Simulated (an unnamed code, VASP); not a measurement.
## One calculation of TiCo, two programs

POSCAR

```
TiCo
1.0
    0.0000000000      2.4150006822      2.4150006822
    2.4150006822      0.0000000000      2.4150006822
    2.4150006822      2.4150006822      0.0000000000
Ti Co
1 1
Direct
    0.0000000000      0.0000000000      0.0000000000
    0.7500000000      0.7500000000      0.7500000000
```

Contents of INCAR.step1:

```
  PREC = Accurate
  ENCUT = 600
  ISMEAR = 0
  SIGMA = 0.1
  LREAL = F
  LASPH = T
  NELM = 150
  ISPIN = 2
  MAGMOM = -0.35 0
  LMAXMIX = 4
  GGA = PE
  ALGO = Normal
  EDIFF = 1E-4
  LWAVE = T
  LCHARG = F
```

File INCAR.step2:

```
  PREC = Accurate
  ENCUT = 600
  EDIFF = 1E-6
  ISMEAR = 0
  SIGMA = 0.1
  LREAL = F
  LASPH = T
  NELM = 150
  ALGO = Normal
  ISIF = 3
  LWAVE = F
  LCHARG = F
  ISPIN = 2
  MAGMOM = -0.35 0
  LORBIT = 11
  LMAXMIX = 4
  METAGGA = R2SCAN
  LMIXTAU = T
  IBRION = 2
  NSW = 90
  EDIFFG = -0.04
  ISTART = 1
```

File KPOINTS:

```
regular mesh
0
Gamma
  6 6 6
```

Input for the unnamed code:

```yaml
crystal:
  lattice:
    - [0.0, 2.4150006822, 2.4150006822]
    - [2.4150006822, 0.0, 2.4150006822]
    - [2.4150006822, 2.4150006822, 0.0]
  atoms:
    - { symbol: Ti, position: [0.0, 0.0, 0.0], spin: -0.35 }
    - { symbol: Co, position: [0.75, 0.75, 0.75] }
basis:
  ecutwfc: 500
kpoints:
  mp_grid: { grid: [6, 6, 6] }
hamiltonian:
  xc: r2scan
scf:
  occupations: { method: gaussian, width: 0.1 }
  lower_state_search: "off"
output:
  forces: true
  stress: true
  eigenvalues: true
  populations: true
magnetization:
  spin_polarized: true
relax:
  adjacent_minimum: "off"
  f_tol: 0.04
  max_steps: 70
  cell: { stress_tol: 0.4 }
```

Alike in both runs: task relaxation of cell and atoms; functional r2SCAN; k mesh 6 × 6 × 6; occupations gaussian, width 0.1 eV; collinear spin.

|  | VASP | unnamed code |
| --- | --- | --- |
| version | VASP 6.6.1 | unnamed code |
| potentials or method | VASP PAW PBE potentials, release 64 (Ti_sv, Co), cutoff 600 eV | scalar-relativistic, plane waves, PAW |
| valence electrons in the cell | 21 | 29 |

```csv
,VASP,unnamed code,unnamed code less VASP
"gap on the k mesh at the Fermi level, each at its own relaxed structure (eV)",none,none,-
net moment per atom (μB),0.37,0.36,-0.015
size of the moment on the site where the two differ most (μB),0.71,0.54,-0.171
relaxed volume (Å³/atom),18.30,18.21,-0.092
relaxed length of the cell vector where the two differ most in proportion (Å),3.727,3.721,-0.0063
```

VASP's potentials were made for PBE, not for r2SCAN. Site moments also hang on the region over which each program counts them. A gap of «none» marks a metal or a gap that the smearing closes. VASP's potentials hold 21 valence electrons a cell and the unnamed code's 29, so a difference there can come from the potentials and not from the codes.

The k mesh is coarse, so the values compare programs but aren't converged. Noted on VASP's run: the volume moved by over 15 %.

How long it took:

- unnamed code: 76 s of wall time on 1 thread of an Arm Neoverse V2, started by `dft run input.yaml --threads 1 --pin off --max-ram 3072MiB --backend cpu --events-out ev --progress --plain --runs-dir out`.

Each time is that of a single run on a shared host, so it is rough. The unnamed code's time covers its whole relaxation, of 6 steps. The unnamed code was a development build. These times show the scale of the cost.
